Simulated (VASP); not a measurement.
# Tl (Pm-3m) in VASP: single point with PBEsol

Aim: the single point of Tl with PBEsol.

All numbers are computed with VASP 6.6.1; they aren't measurements. Logs are shortened: lines on timing, memory, paths and dates and some standing lists are left out, and cuts for length are marked.

## (1) The cell of the first run

The structure is cubic, space group Pm-3m (No. 221). The conventional cell has a = 3.753 Å, b = 3.753 Å, c = 3.753 Å, α = 90.00°, β = 90.00°, γ = 90.00°. Within 4.9 Å of Tl (site symmetry m-3m) lie 6 Tl at 3.75 Å.

This isn't the form of Tl at room conditions, which is hcp.

## (2) Single point, PBEsol

Input file INCAR:

```
SYSTEM = Tl
PREC = Accurate ; ENCUT = 500
EDIFF = 1E-6 ; ISMEAR = -1
SIGMA = 0.05 ; LREAL = .False.
LASPH = .True. ; NELM = 120
ALGO = Normal ; ISIF = 2
LWAVE = .False. ; LCHARG = .False.
GGA = PS ; NBANDS = 12
GGA_COMPAT = .False.
```

Input file KPOINTS:

```
Automatic mesh
0
Gamma
  8 8 8
  0 0 0
```

Input file POSCAR:

```
Tl
1.0
    3.7526500000      0.0000000000      0.0000000000
    0.0000000000      3.7526500000      0.0000000000
    0.0000000000      0.0000000000      3.7526500000
Tl
1
Direct
    0.5000000000      0.5000000000      0.5000000000
```

Potentials or basis: VASP PAW PBE potentials, release 64 (Tl_d).

Run with:

```sh
$ cat potpaw_PBE.64/Tl_d/POTCAR > POTCAR
$ mpirun -np 1 vasp_std > vasp.out
```

OUTCAR:

```text
SYSTEM = Tl
   PREC = Accurate
   ENCUT = 500
   EDIFF = 1E-6
   ISMEAR = -1
   LREAL = .False.
   LASPH = .True.
   NELM = 120
   ISIF = 2
   GGA = PS

 ion  position               nearest neighbor table
   1  0.500  0.500  0.500-

  LATTYP: Found a simple cubic cell.
 ALAT       =     3.7526500000

  Lattice vectors:

 A1 = (   3.7526500000,   0.0000000000,   0.0000000000)
 A2 = (   0.0000000000,   3.7526500000,   0.0000000000)
 A3 = (   0.0000000000,   0.0000000000,   3.7526500000)

Analysis of symmetry for initial positions (statically):
=====================================================================
 Subroutine PRICEL returns:
 Original cell was already a primitive cell.

 Routine SETGRP: Setting up the symmetry group for a
 simple cubic supercell.

 Subroutine GETGRP returns: Found 48 space group operations
 (whereof 48 operations were pure point group operations)
 out of a pool of 48 trial point group operations.

The static configuration has the point symmetry O_h .

Analysis of symmetry for dynamics (positions and initial velocities):
=====================================================================
 Subroutine PRICEL returns:
 Original cell was already a primitive cell.

 Routine SETGRP: Setting up the symmetry group for a
 simple cubic supercell.

 Subroutine GETGRP returns: Found 48 space group operations
 (whereof 48 operations were pure point group operations)
 out of a pool of 48 trial point group operations.

The dynamic configuration has the point symmetry O_h .

 Subroutine INISYM returns: Found 48 space group operations
 (whereof 48 operations are pure point group operations),
 and found     1 'primitive' translations

----------------------------------------------------------------------------------------

                                     Primitive cell

  volume of cell :      52.8463

  direct lattice vectors                    reciprocal lattice vectors
     3.752650000  0.000000000  0.000000000     0.266478355  0.000000000  0.000000000
     0.000000000  3.752650000  0.000000000     0.000000000  0.266478355  0.000000000
     0.000000000  0.000000000  3.752650000     0.000000000  0.000000000  0.266478355

  length of vectors
     3.752650000  3.752650000  3.752650000     0.266478355  0.266478355  0.266478355

  position of ions in fractional coordinates (direct lattice)
     0.500000000  0.500000000  0.500000000
[... 81 lines left out ...]
   NFREE  =      0    steps in history (QN), initial steepest desc. (CG)
   ISIF   =      2    stress and relaxation
   ISYM   =      2    0-nonsym 1-usesym 2-fastsym
   POTIM  = 0.5000    time-step for ionic-motion
   TEBEG  =    0.0;   TEEND  =   0.0 temperature during run
   PSTRESS=    0.0 pullay stress
   NELECT =      13.0000    total number of electrons
   NUPDOWN=      -1.0000    fix difference up-down
   EMIN   =  10.00;   EMAX   =-10.00  energy-range for DOS
   EFERMI =   0.00;   METHOD = LEGACY
   ISMEAR =    -1;   SIGMA  =   0.05  broadening in eV -4-tet -1-fermi 0-gaus
   EFERMI_NEDOS =   21; number of points for ismear=-14 and -15
   IALGO  =     38    algorithm
   IMIX   =      4    mixing-type and parameters
     AMIX     =   0.40;   BMIX     =  1.00
     AMIX_MAG =   1.60;   BMIX_MAG =  1.00
  volume/ion in A,a.u.               =      52.85       356.62
  Fermi-wavevector in a.u.,A,eV,Ry     =   1.025773  1.938430 14.316187  1.052210
  Thomas-Fermi vector in A             =   2.159631
   LORBIT       =      0    0 simple, 1 ext, 2 COOP (PROOUT), +10 PAW based schemes
   GGA     = PS    functional components
   LHFCALC =     F    Hartree Fock is set to
   AEXX    =    0.0000 exact exchange contribution
   IVDW    =     0    specifies the selected vdW correction
   LEPSILON=     F    determine dielectric tensor
   LRPA    =     F    only Hartree local field effects (RPA)
 non-spin polarized calculation
  energy-cutoff  :      500.00
  volume of cell :       52.85
 maximum number of plane-waves:      1376
 NGX is ok and might be reduce to    28
   NGX = 13   NGY = 13   NGZ = 13

 number of electron      13.0000010 magnetization

 Free energy of the ion-electron system (eV)
  ---------------------------------------------------
  ext. energy  EPLUGINS =         0.00000000
  ---------------------------------------------------
  free energy    TOTEN  =        -2.02481237 eV

  energy without entropy =       -2.01912335  energy(sigma->0) =       -2.02196786

 E-fermi :   2.0020     XC(G=0):  -7.5755

 val. band max:        1.9741701003   @ k =   0.5000   0.5000   0.1250
 cond. band min:       2.0847043261   @ k =   0.5000   0.3750   0.2500
 fundamental gap:      0.1105342258
 Fermi energy:         2.0019732728

 k-point     1 :       0.0000    0.0000    0.0000
  band No.  band energies     occupation
      1      -9.8575      2.00000
      2      -9.8575      2.00000
      3      -9.5755      2.00000
      4      -9.5755      2.00000
      5      -9.5755      2.00000
      6      -5.7207      2.00000
      7       6.4465      0.00000
      8       6.4465      0.00000
      9       6.4465      0.00000
     10       7.7943      0.00000
     11      10.0720      0.00000
     12      10.0720      0.00000
[... 331 lines left out ...]
 k-point    24 :       0.5000    0.3750    0.1250
  band No.  band energies     occupation
      1      -9.7387      2.00000
      2      -9.7140      2.00000
      3      -9.6577      2.00000
      4      -9.6453      2.00000
      5      -9.5127      2.00000
      6      -3.1939      2.00000
      7       1.6521      1.99817
      8       2.6594      0.00000
      9       6.5134      0.00000
     10       7.5013      0.00000
     11      11.2336      0.00000
     12      12.3050      0.00000

 [... further k-points ...]

------------------------ aborting loop because EDIFF is reached ----------------------------------------

  FORCE on cell =-STRESS in cart. coord.  units (eV):
  Direction    XX          YY          ZZ          XY          YZ          ZX
  --------------------------------------------------------------------------------------
  -------------------------------------------------------------------------------------
  Total       -1.3509153     -1.3509153     -1.3509153      0.0000000     -0.0000000      0.0000000
  in kB      -40.9566598    -40.9566598    -40.9566598      0.0000000     -0.0000000      0.0000000
  external PRESSURE =     -40.9566598 kB  Pullay stress =       0.0000000 kB

 VOLUME and BASIS-vectors are now :
 -----------------------------------------------------------------------------
  energy-cutoff  :      500.00
  volume of cell :       52.85
      direct lattice vectors                 reciprocal lattice vectors
     3.752650000  0.000000000  0.000000000     0.266478355  0.000000000  0.000000000
     0.000000000  3.752650000  0.000000000     0.000000000  0.266478355  0.000000000
     0.000000000  0.000000000  3.752650000     0.000000000  0.000000000  0.266478355

 POSITION                                       TOTAL-FORCE (eV/Angst)
 -----------------------------------------------------------------------------------
      1.87633      1.87633      1.87633         0.000000      0.000000      0.000000
 -----------------------------------------------------------------------------------
    total drift:                                0.000000      0.000000      0.000000

  FREE ENERGIE OF THE ION-ELECTRON SYSTEM (eV)
  ---------------------------------------------------
  free  energy   TOTEN  =        -2.0248123662 eV

  energy  without entropy=       -2.0191233527  energy(sigma->0) =       -2.02196786
```

OSZICAR:

```text
N       E                     dE             d eps       ncg     rms          rms(c)
DAV:   1     0.508519912047E+02    0.50852E+02   -0.61219E+03   856   0.852E+02
DAV:   2    -0.121220669628E+01   -0.52064E+02   -0.50888E+02   940   0.188E+02
DAV:   3    -0.202805176388E+01   -0.81585E+00   -0.81457E+00   980   0.215E+01
DAV:   4    -0.203484084167E+01   -0.67891E-02   -0.67885E-02  1040   0.205E+00
DAV:   5    -0.203492844987E+01   -0.87608E-04   -0.87608E-04   960   0.197E-01    0.469E-01
DAV:   6    -0.202606718540E+01    0.88613E-02   -0.16800E-02   932   0.103E+00    0.365E-01
DAV:   7    -0.202478895347E+01    0.12782E-02   -0.47436E-03   916   0.527E-01    0.236E-01
DAV:   8    -0.202480218998E+01   -0.13237E-04   -0.25339E-04   928   0.136E-01    0.223E-02
DAV:   9    -0.202481095909E+01   -0.87691E-05   -0.59350E-06   884   0.150E-02    0.609E-03
DAV:  10    -0.202481230911E+01   -0.13500E-05   -0.17978E-06   904   0.125E-02    0.124E-03
DAV:  11    -0.202481236619E+01   -0.57072E-07   -0.58827E-08   456   0.193E-03
   1 F= -.20248124E+01 E0= -.20219679E+01  d E =-.568901E-02
```

stdout:

```text
POSCAR found type information on POSCAR Tl
 POSCAR found :  1 types and       1 ions
 scaLAPACK will be used
 -----------------------------------------------------------------------------
|                                                                             |
|                                                                             |
|     You enforced a specific xc type in the INCAR file but a different       |
|     I HOPE YOU KNOW WHAT YOU ARE DOING!                                     |
|                                                                             |
 -----------------------------------------------------------------------------

 LDA part: xc-table for (Slater+PW92), standard interpolation
 POSCAR, INCAR and KPOINTS ok, starting setup
 FFT: planning ... GRIDC
 FFT: planning ... GRID_SOFT
 FFT: planning ... GRID
 WAVECAR not read
 entering main loop
```

Wall time 14 s (1 thread of Intel Xeon 8259CL, shared host); peak memory 0.16 GiB.

Results:

```yaml
Free_energy: -2.0248 eV
Pressure: -4.1 GPa
Band_gap_on_the_k_mesh: zero (an odd number of electrons rules out a gap without spin polarisation)
```

Caveat: the cell stands under tension; the PAW data sets were made with another functional, which shifts forces and pressure a little; spin-orbit coupling is left out, which moves the levels of the heavy elements.

The gap in the log of VASP goes by the Fermi energy; the results here count the filled bands.